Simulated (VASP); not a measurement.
# AlCo in VASP: a series of runs

Runs on AlCo. Level: PBE. Tasks: single point.

Program: VASP 6.6.1. These are calculated values, not measurements. Logs are shortened: lines on timing, memory, paths and dates and some standing lists are left out, and cuts for length are marked.

**1. The cell of the first run**

The cell holds a slab with vacuum, 6 atoms: a = 2.853 Å, b = 4.034 Å, c = 20.035 Å, α = 90.00°, β = 90.00°, γ = 90.00°.

**2. Single point, PBE**

INCAR reads:

```
PREC = Accurate
ENCUT = 520
EDIFF = 1E-6
ISMEAR = -1
SIGMA = 0.1
LREAL = F
LASPH = T
NELM = 80
ALGO = Normal
ISIF = 2
LWAVE = F
LCHARG = T
LDIPOL = T
IDIPOL = 3
DIPOL = 0.5 0.5 0.500
GGA = PE
LELF = T
LVHAR = T
LVACPOTAV = T
NBANDS = 27
```

KPOINTS reads:

```
Automatic mesh
0
Gamma
  13 9 1
```

POSCAR reads:

```
AlCo
1.0
    2.8528193273      0.0000000000      0.0000000000
    0.0000000000      4.0344957836      0.0000000000
    0.0000000000      0.0000000000     20.0345000000
Co Al
3 3
Direct
    0.7500000000      0.2500000000      0.3993112934
    0.7500000000      0.7500000000      0.5000000000
    0.7500000000      0.2500000000      0.6006887066
    0.2500000000      0.7500000000      0.3993112934
    0.2500000000      0.2500000000      0.5000000000
    0.2500000000      0.7500000000      0.6006887066
```

Potentials or basis: VASP PAW PBE potentials, release 64 (Co, Al).

Run with:

```bash
cat potpaw_PBE.64/Co/POTCAR potpaw_PBE.64/Al/POTCAR > POTCAR
mpirun -np 1 vasp_std > vasp.out
```

OUTCAR:

```text
PREC = Accurate
   ENCUT = 520
   EDIFF = 1E-6
   ISMEAR = -1
   LREAL = F
   LASPH = T
   NELM = 80
   ISIF = 2
   GGA = PE

 ion  position               nearest neighbor table
   1  0.750  0.250  0.399-   4 2.47   4 2.47   4 2.47   4 2.47   5 2.47   5 2.47   2 2.85   2 2.85

   2  0.750  0.750  0.500-   5 2.47   5 2.47   5 2.47   5 2.47   4 2.47   6 2.47   6 2.47   4 2.47
                             1 2.85   1 2.85   3 2.85   3 2.85
   3  0.750  0.250  0.601-   6 2.47   6 2.47   6 2.47   6 2.47   5 2.47   5 2.47   2 2.85   2 2.85

   4  0.250  0.750  0.399-   1 2.47   1 2.47   1 2.47   1 2.47   2 2.47   2 2.47   5 2.85   5 2.85

   5  0.250  0.250  0.500-   2 2.47   2 2.47   2 2.47   2 2.47   1 2.47   3 2.47   3 2.47   1 2.47
                             6 2.85   4 2.85   4 2.85   6 2.85
   6  0.250  0.750  0.601-   3 2.47   3 2.47   3 2.47   3 2.47   2 2.47   2 2.47   5 2.85   5 2.85

  LATTYP: Found a simple orthorhombic cell.
 ALAT       =     2.8528193273
 B/A-ratio  =     1.4142135623
 C/A-ratio  =     7.0227020016

  Lattice vectors:

 A1 = (   2.8528193273,   0.0000000000,   0.0000000000)
 A2 = (   0.0000000000,   4.0344957836,   0.0000000000)
 A3 = (   0.0000000000,   0.0000000000,  20.0345000000)

Analysis of symmetry for initial positions (statically):
=====================================================================
 Subroutine PRICEL returns:
 Original cell was already a primitive cell.

 Routine SETGRP: Setting up the symmetry group for a
 simple orthorhombic supercell.

 Subroutine GETGRP returns: Found  8 space group operations
 (whereof  2 operations were pure point group operations)
 out of a pool of  8 trial point group operations.

The static configuration has the point symmetry C_1h.
 The point group associated with its full space group is D_2h.

Analysis of symmetry for dynamics (positions and initial velocities):
=====================================================================
 Subroutine PRICEL returns:
 Original cell was already a primitive cell.

 Routine SETGRP: Setting up the symmetry group for a
 simple orthorhombic supercell.

 Subroutine GETGRP returns: Found  8 space group operations
 (whereof  2 operations were pure point group operations)
 out of a pool of  8 trial point group operations.

The dynamic configuration has the point symmetry C_1h.
 The point group associated with its full space group is D_2h.

 Subroutine INISYM returns: Found  8 space group operations
 (whereof  2 operations are pure point group operations),
 and found     1 'primitive' translations

----------------------------------------------------------------------------------------

                                     Primitive cell

  volume of cell :     230.5908

  direct lattice vectors                    reciprocal lattice vectors
     2.852819327  0.000000000  0.000000000     0.350530435  0.000000000  0.000000000
     0.000000000  4.034495784  0.000000000     0.000000000  0.247862448  0.000000000
     0.000000000  0.000000000 20.034500000     0.000000000  0.000000000  0.049913899

  length of vectors
     2.852819327  4.034495784 20.034500000     0.350530435  0.247862448  0.049913899

  position of ions in fractional coordinates (direct lattice)
     0.750000000  0.250000000  0.399311293
     0.750000000  0.750000000  0.500000000
     0.750000000  0.250000000  0.600688707
     0.250000000  0.750000000  0.399311293
     0.250000000  0.250000000  0.500000000
     0.250000000  0.750000000  0.600688707

  ion indices of the primitive-cell ions
   primitive index   ion index
                 1           1
                 2           2
                 3           3
                 4           4
                 5           5
                 6           6

----------------------------------------------------------------------------------------

 KPOINTS: Automatic mesh

Automatic generation of k-mesh.
 Grid dimensions read from file:
 generate k-points for:   13    9    1

 Generating k-lattice:

  Cartesian coordinates                     Fractional coordinates (reciprocal lattice)
     0.026963880  0.000000000  0.000000000     0.076923077  0.000000000  0.000000000
     0.000000000  0.027540272  0.000000000     0.000000000  0.111111111  0.000000000
     0.000000000  0.000000000  0.049913899     0.000000000  0.000000000  1.000000000

  Length of vectors
     0.026963880  0.027540272  0.049913899

  Shift w.r.t. Gamma in fractional coordinates (k-lattice)
     0.000000000  0.000000000  0.000000000

 Subroutine IBZKPT returns following result:
 ===========================================

 Found     35 irreducible k-points:

 Following reciprocal coordinates:
            Coordinates               Weight
  0.000000  0.000000  0.000000      1.000000
  0.076923  0.000000  0.000000      2.000000
  0.153846  0.000000  0.000000      2.000000
  0.230769  0.000000  0.000000      2.000000
  0.307692  0.000000  0.000000      2.000000
  0.384615  0.000000  0.000000      2.000000
[... 16 lines left out ...]
  0.076923  0.333333  0.000000      4.000000
  0.153846  0.333333  0.000000      4.000000
 [... further k-points ...]
   k-points           NKPTS =     35   k-points in BZ     NKDIM =     35   number of bands    NBANDS=     27
   number of dos      NEDOS =    301   number of ions     NIONS =      6
   total plane-waves  NPLWV = 108000
   dimension x,y,z NGX =    24 NGY =   30 NGZ =  150
   dimension x,y,z NGXF=    48 NGYF=   60 NGZF=  300
   ions per type =               3   3
   NGX,Y,Z   is equivalent  to a cutoff of  13.99, 12.36, 12.45 a.u.
   NGXF,Y,Z  is equivalent  to a cutoff of  27.97, 24.72, 24.89 a.u.
 SYSTEM =  unknown system
   PREC   = accura    normal or accurate (medium, high low for compatibility)
   ISTART =      0    job   : 0-new  1-cont  2-samecut
   ICHARG =      2    charge: 1-file 2-atom 10-const
   ISPIN  =      1    spin polarized calculation?
   LNONCOLLINEAR =      F non collinear calculations
   LSORBIT =      F    spin-orbit coupling
   LASPH  =      T    aspherical Exc in radial PAW
   ENCUT  =  520.0 eV  38.22 Ry    6.18 a.u.   5.30  7.50 37.25*2*pi/ulx,y,z
   NELM   =     80;   NELMIN=  2; NELMDL= -5     # of ELM steps
   EDIFF  = 0.1E-05   stopping-criterion for ELM
   LREAL  =      F    real-space projection
   EDIFFG = 0.1E-04   stopping-criterion for IOM
   NSW    =      0    number of steps for IOM
   IBRION =     -1    ionic relax: 0-MD 1-quasi-New 2-CG
   NFREE  =      0    steps in history (QN), initial steepest desc. (CG)
   ISIF   =      2    stress and relaxation
   ISYM   =      2    0-nonsym 1-usesym 2-fastsym
   POTIM  = 0.5000    time-step for ionic-motion
   TEBEG  =    0.0;   TEEND  =   0.0 temperature during run
   PSTRESS=    0.0 pullay stress
   NELECT =      36.0000    total number of electrons
   NUPDOWN=      -1.0000    fix difference up-down
   EMIN   =  10.00;   EMAX   =-10.00  energy-range for DOS
   EFERMI =   0.00;   METHOD = LEGACY
   ISMEAR =    -1;   SIGMA  =   0.10  broadening in eV -4-tet -1-fermi 0-gaus
   EFERMI_NEDOS =   21; number of points for ismear=-14 and -15
   IALGO  =     38    algorithm
   IMIX   =      4    mixing-type and parameters
     AMIX     =   0.40;   BMIX     =  1.00
     AMIX_MAG =   1.60;   BMIX_MAG =  1.00
  volume/ion in A,a.u.               =      38.43       259.35
  Fermi-wavevector in a.u.,A,eV,Ry     =   0.881512  1.665816 10.572594  0.777064
  Thomas-Fermi vector in A             =   2.002018
   LORBIT       =      0    0 simple, 1 ext, 2 COOP (PROOUT), +10 PAW based schemes
   GGA     = PE    functional components
   LHFCALC =     F    Hartree Fock is set to
   AEXX    =    0.0000 exact exchange contribution
   IVDW    =     0    specifies the selected vdW correction
   LEPSILON=     F    determine dielectric tensor
   LRPA    =     F    only Hartree local field effects (RPA)
 non-spin polarized calculation
  energy-cutoff  :      520.00
  volume of cell :      230.59
 maximum number of plane-waves:      6243
 NGX is ok and might be reduce to    24
   NGX = 11   NGY = 15   NGZ = 75

 number of electron      35.9999990 magnetization

 dipolmoment           0.000000      0.000000      0.000000 electrons x Angstroem

 Free energy of the ion-electron system (eV)
  ---------------------------------------------------
  ext. energy  EPLUGINS =         0.00000000
  ---------------------------------------------------
  free energy    TOTEN  =       -32.83983816 eV

  energy without entropy =      -32.66027704  energy(sigma->0) =      -32.75005760

 E-fermi :  -0.2039     XC(G=0):  -4.7321

 val. band max:       -0.2153993570   @ k =   0.2308   0.2222   0.0000
 cond. band min:      -0.2017494752   @ k =   0.0769   0.3333   0.0000
 fundamental gap:      0.0136498818
 Fermi energy:        -0.2039032074

 k-point     1 :       0.0000    0.0000    0.0000
  band No.  band energies     occupation
      1     -10.1506      2.00000
      2      -7.9985      2.00000
      3      -5.5386      2.00000
      4      -3.1984      2.00000
      5      -2.7147      2.00000
      6      -2.5718      2.00000
[... 19 lines left out ...]
     26       4.3374      0.00000
     27       4.8678      0.00000

 k-point     2 :       0.0769    0.0000    0.0000
  band No.  band energies     occupation
      1     -10.0410      2.00000
      2      -7.8965      2.00000
      3      -5.4532      2.00000
      4      -3.1164      2.00000
      5      -2.6905      2.00000
      6      -2.6351      2.00000
[... 19 lines left out ...]
     26       4.4488      0.00000
     27       4.9635      0.00000

 k-point     3 :       0.1538    0.0000    0.0000
  band No.  band energies     occupation
      1      -9.7147      2.00000
      2      -7.5944      2.00000
      3      -5.2051      2.00000
      4      -2.9234      2.00000
      5      -2.7971      2.00000
      6      -2.6244      2.00000
[... 594 lines left out ...]
      1      -9.0255      2.00000
      2      -6.9376      2.00000
      3      -6.3200      2.00000
      4      -4.3782      2.00000
      5      -4.2229      2.00000
      6      -2.5489      2.00000
[... 19 lines left out ...]
     26       5.8823      0.00000
     27       6.6498      0.00000

 k-point    24 :       0.1538    0.3333    0.0000
  band No.  band energies     occupation
      1      -8.7142      2.00000
      2      -6.6630      2.00000
      3      -6.0831      2.00000
      4      -4.1582      2.00000
      5      -3.9335      2.00000
      6      -2.4391      2.00000
[... 19 lines left out ...]
     26       5.7283      0.00000
     27       6.1831      0.00000

 [... further k-points ...]

------------------------ aborting loop because EDIFF is reached ----------------------------------------

  FORCE on cell =-STRESS in cart. coord.  units (eV):
  Direction    XX          YY          ZZ          XY          YZ          ZX
  --------------------------------------------------------------------------------------
  -------------------------------------------------------------------------------------
  Total       -4.5534863     -2.5827617     -0.4550231      0.0000000      0.0000000      0.0000000
  in kB      -31.6382585    -17.9453894     -3.1615637      0.0000000      0.0000000      0.0000000
  external PRESSURE =     -17.5817372 kB  Pullay stress =       0.0000000 kB

 VOLUME and BASIS-vectors are now :
 -----------------------------------------------------------------------------
  energy-cutoff  :      520.00
  volume of cell :      230.59
      direct lattice vectors                 reciprocal lattice vectors
     2.852819327  0.000000000  0.000000000     0.350530435  0.000000000  0.000000000
     0.000000000  4.034495784  0.000000000     0.000000000  0.247862448  0.000000000
     0.000000000  0.000000000 20.034500000     0.000000000  0.000000000  0.049913899

 POSITION                                       TOTAL-FORCE (eV/Angst)
 -----------------------------------------------------------------------------------
      2.13961      1.00862      8.00000        -0.000000      0.000000      0.615937
      2.13961      3.02587     10.01725         0.000000     -0.000000      0.000000
      2.13961      1.00862     12.03450        -0.000000     -0.000000     -0.615937
      0.71320      3.02587      8.00000         0.000000     -0.000000     -0.505308
      0.71320      1.00862     10.01725         0.000000     -0.000000      0.000000
      0.71320      3.02587     12.03450         0.000000     -0.000000      0.505308
 -----------------------------------------------------------------------------------
    total drift:                                0.000000     -0.000000      0.000000

  FREE ENERGIE OF THE ION-ELECTRON SYSTEM (eV)
  ---------------------------------------------------
  free  energy   TOTEN  =       -32.8398381592 eV

  energy  without entropy=      -32.6602770395  energy(sigma->0) =      -32.75005760

 vacuum level on the upper side and lower side of the slab         4.652         4.652
```

It took 6.2 min on 1 thread of AMD EPYC 9R14 (Zen 4), shared host; peak memory 0.39 GiB.

What came out:

| Property | Result |
| --- | --- |
| Free energy | -32.8398 eV |
| Largest force | 0.616 eV/Å |
| Band gap on the k mesh | zero (bands 18 and 19 overlap by 0.89 eV) |

Forces on the atoms (eV/Å):
```
Co   0.000  0.000  0.616
Co   0.000  0.000  0.000
Co   0.000  0.000 -0.616
Al   0.000  0.000 -0.505
Al   0.000  0.000  0.000
Al   0.000  0.000  0.505
```

Levels at points of the mesh, in eV from the Fermi level:
| k point | band 14 | band 15 | band 16 | band 17 | band 18 | band 19 | band 20 | band 21 | band 22 | band 23 |
| --- | --- | --- | --- | --- | --- | --- | --- | --- | --- | --- |
| (0.00, 0.00, 0.00) | -0.64 | -0.51 | -0.49 | -0.49 | -0.42 | -0.34 | -0.18 | 1.78 | 3.34 | 4.01 |

Caveat: the run has no spin polarisation.

(Continued in part 2 of 2.)
